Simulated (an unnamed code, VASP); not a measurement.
# One calculation of LiMgBN2, two programs

File POSCAR:

```
LiMgBN2
1.0
   -1.8851031237      1.8851031237      4.4285207952
    1.8851031237     -1.8851031237      4.4285207952
    1.8851031237      1.8851031237     -4.4285207952
Li Mg B N
1 1 1 2
Direct
    0.2500000000      0.7500000000      0.5000000000
    0.7500000000      0.2500000000      0.5000000000
    0.5000000000      0.5000000000      0.0000000000
    0.6508939408      0.6508939408      0.0000000000
    0.3491060592      0.3491060592      0.0000000000
```

Contents of INCAR.step1:

```
ALGO = Normal
EDIFF = 1E-4
ENCUT = 520
GGA = PE
ISMEAR = 0
LASPH = T
LCHARG = F
LREAL = F
LWAVE = T
NBANDS = 17
NELM = 80
PREC = Accurate
SIGMA = 0.01
```

Contents of INCAR.step2:

```
ALGO = Normal
EDIFF = 1E-6
ENCUT = 520
ISIF = 2
ISMEAR = 0
ISTART = 1
LASPH = T
LCHARG = F
LMIXTAU = T
LREAL = F
LWAVE = F
METAGGA = R2SCAN
NBANDS = 17
NELM = 80
PREC = Accurate
SIGMA = 0.01
```

File KPOINTS:

```
k-points
0
Gamma
  8 8 8
```

Input for the unnamed code:

```yaml
crystal:
  lattice:
    - [-1.8851031237, 1.8851031237, 4.4285207952]
    - [1.8851031237, -1.8851031237, 4.4285207952]
    - [1.8851031237, 1.8851031237, -4.4285207952]
  atoms:
    - { symbol: Li, position: [0.25, 0.75, 0.5] }
    - { symbol: Mg, position: [0.75, 0.25, 0.5] }
    - { symbol: B, position: [0.5, 0.5, 0.0] }
    - { symbol: "N", position: [0.6508939408, 0.6508939408, 0.0] }
    - { symbol: "N", position: [0.3491060592, 0.3491060592, 0.0] }
kpoints:
  mp_grid: { grid: [8, 8, 8] }
hamiltonian:
  xc: r2scan
scf:
  occupations: { method: fixed }
  n_extra_bands: 5
output:
  forces: true
  stress: true
  eigenvalues: true
```

Alike in both runs: task single point; functional r2SCAN; k mesh 8 × 8 × 8; no spin polarisation.

|  | VASP | unnamed code |
| --- | --- | --- |
| version | VASP 6.6.1 | unnamed code |
| potentials or method | VASP PAW PBE potentials, release 64 (Li_sv, Mg, B, N) | plane waves, PAW |
| plane-wave cutoff (eV) | 520 | 500 |
| occupations | gaussian, width 0.01 eV | fixed |
| valence electrons in the cell | 18 | 26 |

|  | VASP | unnamed code | unnamed code less VASP |
| --- | --- | --- | --- |
| gap on the k mesh at the Fermi level (eV) | 2.98 | 2.97 | -0.007 |
| rms of the force components (eV/Å) | 0.007 | 0.000 | -0.0069 |

VASP's potentials were made for PBE, not for r2SCAN. Atom by atom the forces differ by 0.007 eV/Å (rms over components). VASP's potentials hold 18 valence electrons a cell and the unnamed code's 26, so a difference there can come from the potentials and not from the codes.

Noted on VASP's run: the cutoff is under 1.25 times that of the potentials, so the pressure is a little rough.

Cost of the runs:

- unnamed code: 9.7 s of wall time on 2 threads of an Arm Neoverse V2, started by `dft run input.yaml --threads 2 --pin off --max-ram 3686MiB --backend cpu --events-out ev --progress --plain --runs-dir out`.

Each run was timed once on a host shared with other jobs, which can slow it. A run may also have computed things that aren't shown. The unnamed code was a development build. These times show the scale of the cost.
